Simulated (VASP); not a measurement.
# Ga2SiS (Fmmm) in VASP: single point with PBE

Aim: the single point of Ga2SiS with PBE.

All numbers are computed with VASP 6.6.1; they aren't measurements. Logs are shortened: lines on timing, memory, paths and dates and some standing lists are left out, and cuts for length are marked.

**1. The cell of the first run**

Symmetry: Fmmm, No. 69, orthorhombic system. The conventional cell has a = 5.185 Å, b = 5.669 Å, c = 9.693 Å, α = 90.00°, β = 90.00°, γ = 90.00°. Within 3.4 Å of Ga (site symmetry 2/m) lie 4 Ga at 2.59 to 2.83 Å and 2 Si at 2.81 Å and 2 S at 2.81 Å. Si (site symmetry mmm) has 4 S at 2.59 to 2.83 Å and 4 Ga at 2.81 Å within 3.4 Å. Within 3.4 Å of S (site symmetry mmm) lie 4 Si at 2.59 to 2.83 Å and 4 Ga at 2.81 Å.

The cell was generated, and may not be a known phase.

**2. Single point, PBE**

File INCAR:

```
SYSTEM = Ga2SiS
  PREC = Accurate
  ENCUT = 500
  EDIFF = 1E-6
  ISMEAR = 0
  SIGMA = 0.15
  LREAL = .False.
  LASPH = .True.
  NELM = 120
  ALGO = Normal
  ISIF = 2
  LWAVE = .False.
  LCHARG = .True.
  GGA = PE
  LELF = .True.
  LVHAR = .True.
  NBANDS = 26
  GGA_COMPAT = .False.
```

File KPOINTS:

```
regular mesh
0
Gamma
  4 4 4
  0 0 0
```

File POSCAR:

```
Ga2SiS
1.0
    0.0000000000      2.5923473174      4.8463549021
    2.8346726916      0.0000000000      4.8463549021
    2.8346726916      2.5923473174      0.0000000000
Ga Si S
2 1 1
Direct
    0.0000000000      0.5000000000      0.0000000000
    0.5000000000      0.0000000000      0.5000000000
    0.0000000000      0.0000000000      0.0000000000
    0.5000000000      0.5000000000      0.5000000000
```

Potentials or basis: VASP PAW PBE potentials, release 64 (Ga_d, Si, S).

Run with:

```console
> cat potpaw_PBE.64/Ga_d/POTCAR potpaw_PBE.64/Si/POTCAR potpaw_PBE.64/S/POTCAR > POTCAR
> mpirun -np 1 vasp_std > vasp.out
```

OUTCAR:

```text
SYSTEM = Ga2SiS
   PREC = Accurate
   ENCUT = 500
   EDIFF = 1E-6
   ISMEAR = 0
   LREAL = .False.
   LASPH = .True.
   NELM = 120
   ISIF = 2
   GGA = PE

 ion  position               nearest neighbor table
   1  0.000  0.500  0.000-   2 2.59   2 2.59   3 2.81   3 2.81   4 2.81   4 2.81   2 2.83   2 2.83

   2  0.500  0.000  0.500-   1 2.59   1 2.59   4 2.81   4 2.81   3 2.81   3 2.81   1 2.83   1 2.83

   3  0.000  0.000  0.000-   4 2.59   4 2.59   1 2.81   1 2.81   2 2.81   2 2.81   4 2.83   4 2.83

   4  0.500  0.500  0.500-   3 2.59   3 2.59   2 2.81   2 2.81   1 2.81   1 2.81   3 2.83   3 2.83

  LATTYP: Found a face centered orthorhombic cell.
 ALAT       =     5.1846946348
 B/A-ratio  =     1.0934772021
 C/A-ratio  =     1.8694851842

  Lattice vectors:

 A1 = (   2.8346726916,   0.0000000000,  -4.8463549021)
 A2 = (   0.0000000000,   2.5923473174,  -4.8463549021)
 A3 = (   2.8346726916,   2.5923473174,   0.0000000000)

Analysis of symmetry for initial positions (statically):
=====================================================================
 Subroutine PRICEL returns:
 Original cell was already a primitive cell.

 Routine SETGRP: Setting up the symmetry group for a
 face centered orthorhombic supercell.

 Subroutine GETGRP returns: Found  8 space group operations
 (whereof  8 operations were pure point group operations)
 out of a pool of  8 trial point group operations.

The static configuration has the point symmetry D_2h.

Analysis of symmetry for dynamics (positions and initial velocities):
=====================================================================
 Subroutine PRICEL returns:
 Original cell was already a primitive cell.

 Routine SETGRP: Setting up the symmetry group for a
 face centered orthorhombic supercell.

 Subroutine GETGRP returns: Found  8 space group operations
 (whereof  8 operations were pure point group operations)
 out of a pool of  8 trial point group operations.

The dynamic configuration has the point symmetry D_2h.

 Subroutine INISYM returns: Found  8 space group operations
 (whereof  8 operations are pure point group operations),
 and found     1 'primitive' translations

----------------------------------------------------------------------------------------

                                     Primitive cell

  volume of cell :      71.2265

  direct lattice vectors                    reciprocal lattice vectors
     0.000000000  2.592347317  4.846354902    -0.176387207  0.192875390  0.103170323
     2.834672692  0.000000000  4.846354902     0.176387207 -0.192875390  0.103170323
     2.834672692  2.592347317  0.000000000     0.176387207  0.192875390 -0.103170323

  length of vectors
     5.496127769  5.614492417  3.841306273     0.280993734  0.280993734  0.280993734

  position of ions in fractional coordinates (direct lattice)
     0.000000000  0.500000000  0.000000000
     0.500000000  0.000000000  0.500000000
     0.000000000  0.000000000  0.000000000
     0.500000000  0.500000000  0.500000000

  ion indices of the primitive-cell ions
   primitive index   ion index
                 1           1
                 2           2
                 3           3
                 4           4

----------------------------------------------------------------------------------------

 KPOINTS: regular mesh

Automatic generation of k-mesh.
 Grid dimensions read from file:
 generate k-points for:    4    4    4

 Generating k-lattice:

  Cartesian coordinates                     Fractional coordinates (reciprocal lattice)
    -0.044096802  0.048218848  0.025792581     0.250000000  0.000000000  0.000000000
     0.044096802 -0.048218848  0.025792581     0.000000000  0.250000000  0.000000000
     0.044096802  0.048218848 -0.025792581     0.000000000  0.000000000  0.250000000

  Length of vectors
     0.070248434  0.070248434  0.070248434

  Shift w.r.t. Gamma in fractional coordinates (k-lattice)
     0.000000000  0.000000000  0.000000000

 Subroutine IBZKPT returns following result:
 ===========================================

 Found     18 irreducible k-points:

 Following reciprocal coordinates:
            Coordinates               Weight
  0.000000  0.000000  0.000000      1.000000
  0.250000 -0.000000  0.000000      8.000000
  0.500000 -0.000000  0.000000      4.000000
  0.250000  0.250000  0.000000      2.000000
  0.500000  0.250000  0.000000      8.000000
 -0.250000  0.250000 -0.000000      4.000000
[... 10 lines left out ...]
 -0.250000  0.250000  0.500000      2.000000
  0.000000  0.500000  0.500000      1.000000
   k-points           NKPTS =     18   k-points in BZ     NKDIM =     18   number of bands    NBANDS=     26
   number of dos      NEDOS =    301   number of ions     NIONS =      4
   total plane-waves  NPLWV =  47040
   dimension x,y,z NGX =    40 NGY =   42 NGZ =   28
   dimension x,y,z NGXF=    80 NGYF=   84 NGZF=   56
   ions per type =               2   1   1
   NGX,Y,Z   is equivalent  to a cutoff of  12.10, 12.44, 12.12 a.u.
   NGXF,Y,Z  is equivalent  to a cutoff of  24.20, 24.87, 24.24 a.u.
 SYSTEM =  Ga2SiS
   PREC   = accura    normal or accurate (medium, high low for compatibility)
   ISTART =      0    job   : 0-new  1-cont  2-samecut
   ICHARG =      2    charge: 1-file 2-atom 10-const
   ISPIN  =      1    spin polarized calculation?
   LNONCOLLINEAR =      F non collinear calculations
   LSORBIT =      F    spin-orbit coupling
   LASPH  =      T    aspherical Exc in radial PAW
   ENCUT  =  500.0 eV  36.75 Ry    6.06 a.u.  10.02 10.24  7.00*2*pi/ulx,y,z
   NELM   =    120;   NELMIN=  2; NELMDL= -5     # of ELM steps
   EDIFF  = 0.1E-05   stopping-criterion for ELM
   LREAL  =      F    real-space projection
[... 7 lines left out ...]
   TEBEG  =    0.0;   TEEND  =   0.0 temperature during run
   PSTRESS=    0.0 pullay stress
   NELECT =      36.0000    total number of electrons
   NUPDOWN=      -1.0000    fix difference up-down
   EMIN   =  10.00;   EMAX   =-10.00  energy-range for DOS
   EFERMI =   0.00;   METHOD = LEGACY
   ISMEAR =     0;   SIGMA  =   0.15  broadening in eV -4-tet -1-fermi 0-gaus
   EFERMI_NEDOS =   21; number of points for ismear=-14 and -15
   IALGO  =     38    algorithm
   IMIX   =      4    mixing-type and parameters
     AMIX     =   0.40;   BMIX     =  1.00
     AMIX_MAG =   1.60;   BMIX_MAG =  1.00
  volume/ion in A,a.u.               =      17.81       120.16
  Fermi-wavevector in a.u.,A,eV,Ry     =   1.304053  2.464303 23.137443  1.700554
  Thomas-Fermi vector in A             =   2.435014
   LORBIT       =      0    0 simple, 1 ext, 2 COOP (PROOUT), +10 PAW based schemes
   GGA     = PE    functional components
   LHFCALC =     F    Hartree Fock is set to
   AEXX    =    0.0000 exact exchange contribution
   IVDW    =     0    specifies the selected vdW correction
   LEPSILON=     F    determine dielectric tensor
   LRPA    =     F    only Hartree local field effects (RPA)
 non-spin polarized calculation
 Gauss-broadening in eV      SIGMA  =   0.15
  energy-cutoff  :      500.00
  volume of cell :       71.23
 maximum number of plane-waves:      1830
   NGX = 21   NGY = 21   NGZ = 13

 number of electron      36.0000015 magnetization

 Free energy of the ion-electron system (eV)
  ---------------------------------------------------
  ext. energy  EPLUGINS =         0.00000000
  ---------------------------------------------------
  free energy    TOTEN  =       -14.84120852 eV

  energy without entropy =      -14.81869287  energy(sigma->0) =      -14.82995069

 E-fermi :   6.6639     XC(G=0): -10.8102

 val. band max:        6.6371957446   @ k =  -0.2500   0.2500   0.2500
 cond. band min:       6.7002513774   @ k =   0.0000   0.5000   0.5000
 fundamental gap:      0.0630556328
 Fermi energy:         6.6638680642

 k-point     1 :       0.0000    0.0000    0.0000
  band No.  band energies     occupation
      1      -8.5636      2.00000
      2      -8.4484      2.00000
      3      -8.3589      2.00000
      4      -8.3010      2.00000
      5      -8.2601      2.00000
      6      -8.1544      2.00000
[... 18 lines left out ...]
     25      13.3672      0.00000
     26      15.7478      0.00000

 k-point     2 :       0.2500   -0.0000    0.0000
  band No.  band energies     occupation
      1      -8.4505      2.00000
      2      -8.3714      2.00000
      3      -8.2921      2.00000
      4      -8.2790      2.00000
      5      -8.2282      2.00000
      6      -8.1810      2.00000
[... 18 lines left out ...]
     25      13.4323      0.00000
     26      14.0902      0.00000

 k-point     3 :       0.5000   -0.0000    0.0000
  band No.  band energies     occupation
      1      -8.3011      2.00000
      2      -8.2363      2.00000
      3      -8.2288      2.00000
      4      -8.2268      2.00000
      5      -8.1721      2.00000
      6      -8.1694      2.00000
[... 18 lines left out ...]
     25      12.4147      0.00000
     26      14.7526      0.00000

 k-point     4 :       0.2500    0.2500    0.0000
  band No.  band energies     occupation
      1      -8.5213      2.00000
      2      -8.4080      2.00000
      3      -8.3597      2.00000
      4      -8.2911      2.00000
      5      -8.2588      2.00000
      6      -8.1552      2.00000
[... 18 lines left out ...]
     25      12.7650      0.00000
     26      13.3195      0.00000
[... 322 lines left out ...]
      1      -8.4338      2.00000
      2      -8.4261      2.00000
      3      -8.3358      2.00000
      4      -8.2885      2.00000
      5      -8.1720      2.00000
      6      -8.1290      2.00000
[... 18 lines left out ...]
     25      14.2477      0.00000
     26      14.7880      0.00000

 k-point    17 :      -0.2500    0.2500    0.5000
  band No.  band energies     occupation
      1      -8.4348      2.00000
      2      -8.3798      2.00000
      3      -8.3333      2.00000
      4      -8.2924      2.00000
      5      -8.1720      2.00000
      6      -8.1313      2.00000
[... 18 lines left out ...]
     25      15.3638      0.00000
     26      17.0020      0.00000

 k-point    18 :       0.0000    0.5000    0.5000
  band No.  band energies     occupation
      1      -8.4358      2.00000
      2      -8.3386      2.00000
      3      -8.3245      2.00000
      4      -8.2964      2.00000
      5      -8.1719      2.00000
      6      -8.1348      2.00000
[... 18 lines left out ...]
     25      14.7212      0.00000
     26      16.8913      0.00000

------------------------ aborting loop because EDIFF is reached ----------------------------------------

  FORCE on cell =-STRESS in cart. coord.  units (eV):
  Direction    XX          YY          ZZ          XY          YZ          ZX
  --------------------------------------------------------------------------------------
  -------------------------------------------------------------------------------------
  Total        0.1658954      0.0699590      0.1593434     -0.0000000      0.0000000      0.0000000
  in kB        3.7316727      1.5736665      3.5842926     -0.0000000      0.0000000      0.0000000
  external PRESSURE =       2.9632106 kB  Pullay stress =       0.0000000 kB

 VOLUME and BASIS-vectors are now :
 -----------------------------------------------------------------------------
  energy-cutoff  :      500.00
  volume of cell :       71.23
      direct lattice vectors                 reciprocal lattice vectors
     0.000000000  2.592347317  4.846354902    -0.176387207  0.192875390  0.103170323
     2.834672692  0.000000000  4.846354902     0.176387207 -0.192875390  0.103170323
     2.834672692  2.592347317  0.000000000     0.176387207  0.192875390 -0.103170323

 POSITION                                       TOTAL-FORCE (eV/Angst)
 -----------------------------------------------------------------------------------
      1.41734      0.00000      2.42318         0.000000     -0.000000      0.000000
      1.41734      2.59235      2.42318        -0.000000      0.000000      0.000000
      0.00000      0.00000      0.00000         0.000000     -0.000000     -0.000000
      2.83467      2.59235      4.84635        -0.000000      0.000000      0.000000
 -----------------------------------------------------------------------------------
    total drift:                               -0.000000     -0.000000      0.000000

  FREE ENERGIE OF THE ION-ELECTRON SYSTEM (eV)
  ---------------------------------------------------
  free  energy   TOTEN  =       -14.8412085238 eV

  energy  without entropy=      -14.8186928656  energy(sigma->0) =      -14.82995069
```

Run time: 53 s. Hardware: 1 thread of Intel Xeon 8481C, shared host; peak memory 0.21 GiB.

What came out:

```yaml
Free_energy: -14.8412 eV
Pressure: 0.3 GPa
Band_gap_on_the_k_mesh: zero (bands 18 and 19 overlap by 3.23 eV)
```

Caveat: the k points lie up to 0.44 Å⁻¹ apart, too coarse for converged energies and pressures of a metal.

The gap in the log of VASP goes by the Fermi energy; the results here count the filled bands.